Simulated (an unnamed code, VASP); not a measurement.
BeCdO2 in VASP and in the unnamed code

File POSCAR:

```
BeCdO2
1.0
    2.9640558785      0.0000000000      0.0000000000
    0.0000000000      2.9640558785      0.0000000000
    0.0000000000      0.0000000000      4.8164429294
Be O Cd
1 2 1
Direct
    0.0000000000      0.0000000000      0.0000000000
    0.0000000000      0.5000000000      0.1729813659
    0.5000000000      0.0000000000      0.8270186341
    0.5000000000      0.5000000000      0.5000000000
```

File INCAR.step1:

```
  PREC = Accurate
  ENCUT = 520
  EDIFF = 1E-5
  ISMEAR = 0
  SIGMA = 0.01
  LREAL = F
  LASPH = T
  NELM = 100
  ALGO = Normal
  ISIF = 2
  LWAVE = T
  LCHARG = F
  NBANDS = 21
  GGA = PE
```

The input INCAR.step2:

```
  PREC = Accurate
  ENCUT = 520
  EDIFF = 1E-7
  ISMEAR = 0
  SIGMA = 0.01
  LREAL = F
  LASPH = T
  NELM = 100
  ALGO = Normal
  ISIF = 2
  LWAVE = F
  LCHARG = F
  GGA = PE
  LHFCALC = T
  HFSCREEN = 0.2079
  PRECFOCK = Normal
  NBANDS = 21
  ISTART = 1
```

File KPOINTS:

```
Automatic mesh
0
Gamma
  6 6 4
```

Input for the unnamed code:

```yaml
crystal:
  lattice:
    - [2.9640558785, 0.0, 0.0]
    - [0.0, 2.9640558785, 0.0]
    - [0.0, 0.0, 4.8164429294]
  atoms:
    - { symbol: Be, position: [0.0, 0.0, 0.0] }
    - { symbol: O, position: [0.0, 0.5, 0.1729813659] }
    - { symbol: Cd, position: [0.5, 0.5, 0.5] }
    - { symbol: O, position: [0.5, 0.0, 0.8270186341] }
kpoints:
  mp_grid: { grid: [6, 6, 4] }
  band_path:
    path:
      - [0.0, 0.0, 0.0]
      - [0.0, 0.5, 0.0]
      - [0.5, 0.5, 0.0]
      - [0.0, 0.0, 0.5]
      - [0.0, 0.5, 0.5]
      - [0.5, 0.5, 0.5]
    npoints: 1
hamiltonian:
  xc: hse06
scf:
  occupations: { method: fixed }
  n_extra_bands: 5
output:
  forces: true
  stress: true
  eigenvalues: true
```

Change from the starting cell: biaxial xy strain -0.6%.

Alike in both runs: task single point; functional HSE06; k mesh 6 × 6 × 4; no spin polarisation.

```csv
,VASP,unnamed code
version,VASP 6.6.1,unnamed code
potentials or method,"VASP PAW PBE potentials, release 64 (Be, O, Cd)","plane waves, PAW"
plane-wave cutoff (eV),520,420
occupations,"gaussian, width 0.01 eV",fixed
valence electrons in the cell,26,34
```

The unnamed code gave:

```
gap on the k mesh at the Fermi level (eV) : 2.46
pressure (GPa)                            : 1.3
rms of the force components (eV/Å)        : 0.069
```

**Question.** Which values does VASP return?

**Answer.** gap on the k mesh at the Fermi level (eV): 2.46; pressure (GPa): 2.8; rms of the force components (eV/Å): 0.009.

VASP's potentials hold 26 valence electrons a cell and the unnamed code's 34, so a difference there can come from the potentials and not from the codes. The unnamed code's warnings: stress exchange threshold loose, stress scf threshold loose.

Time and hardware:

|  | VASP | unnamed code |
| --- | --- | --- |
| wall time | not given | 24 s |
| run on | 1 core | 4 threads |
| processor | Intel Xeon 6975P-C (Granite Rapids) | Intel Xeon Platinum 8488C (Sapphire Rapids) |
| launch command | `mpirun -np 1 vasp_std > vasp.out` | `dft run input.yaml --threads 4 --pin off --max-ram 3686MiB --backend cpu --events-out ev --progress --plain --runs-dir out` |

Each time is that of a single run on a shared host, so it is rough. A run may also have computed things that aren't shown. The unnamed code was a development build.
